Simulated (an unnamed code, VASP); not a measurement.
**Two plane-wave programs on Si2W**

File INCAR:

```
PREC = Accurate
ENCUT = 600
EDIFF = 1E-6
ISMEAR = -1
SIGMA = 0.05
LREAL = F
LASPH = T
NELM = 60
ALGO = Normal
ISIF = 3
LWAVE = F
LCHARG = F
GGA = B5
ALDAX = 1.0
AGGAX = 1.0
AGGAC = 1.0
ALDAC = 0.0
IBRION = 2
NSW = 60
EDIFFG = -0.01
```

Contents of KPOINTS:

```
regular mesh
0
Gamma
  12 12 12
```

POSCAR

```
Si2W
1.0
   -1.6069000000      1.6069000000      3.9149500000
    1.6069000000     -1.6069000000      3.9149500000
    1.6069000000      1.6069000000     -3.9149500000
W Si
1 2
Direct
    0.0000000000      0.0000000000      0.0000000000
    0.6653000000      0.6653000000      0.0000000000
    0.3347000000      0.3347000000      0.0000000000
```

File input.yaml:

```yaml
crystal:
  lattice:
    - [-1.6069, 1.6069, 3.91495]
    - [1.6069, -1.6069, 3.91495]
    - [1.6069, 1.6069, -3.91495]
  atoms:
    - { symbol: W, position: [0.0, 0.0, 0.0] }
    - { symbol: Si, position: [0.6653, 0.6653, 0.0] }
    - { symbol: Si, position: [0.3347, 0.3347, 0.0] }
hamiltonian:
  xc: blyp
  pseudopotentials: { kind: paw }
kpoints:
  mp_grid: { grid: [12, 12, 12] }
scf:
  occupations: { method: fermi_dirac, width: 0.05 }
output:
  forces: true
  stress: true
  eigenvalues: true
relax:
  f_tol: 0.01
  max_steps: 40
  cell: { stress_tol: 0.05 }
```

Alike in both runs: task relaxation of cell and atoms; functional BLYP; k mesh 12 × 12 × 12; occupations fermi-dirac, width 0.05 eV; no spin polarisation.

```csv
,VASP,unnamed code
version,VASP 6.6.1,unnamed code
potentials or method,"VASP PAW PBE potentials, release 64 (W_sv, Si)",unnamed-code PAW
plane-wave cutoff (eV),600,420
valence electrons in the cell,22,22
```

```tsv
	VASP	unnamed code	unnamed code less VASP
gap on the k mesh at the Fermi level, each at its own relaxed structure (eV)	none	none	-
relaxed volume (Å³/atom)	14.37	14.29	-0.073
relaxed length of the cell vector where the two differ most in proportion (Å)	4.611	4.603	-0.0077
```

VASP's potentials were made for PBE, not for BLYP. A gap of «none» marks a metal or a gap that the smearing closes.

Neither program's run includes spin-orbit coupling. Noted on the unnamed code's run: the plane-wave basis is chosen anew once the cell has moved, so the energies of steps on either side of that aren't comparable.

How long it took:

|  | VASP | unnamed code |
| --- | --- | --- |
| wall time | not given | 20 s |
| run on | 1 core | 2 threads |
| processor | AMD EPYC 7R43 (Zen 3) | Arm Neoverse V2 |
| launch command | `mpirun -np 1 vasp_std > vasp.out` | `dft run input.yaml --threads 2 --pin off --max-ram 5632MiB --backend cpu --events-out ev --progress --plain --runs-dir out` |

Each run was timed once on a shared host, so it is rough. The unnamed code's time covers its whole relaxation, of 7 steps. The unnamed code was a development build.
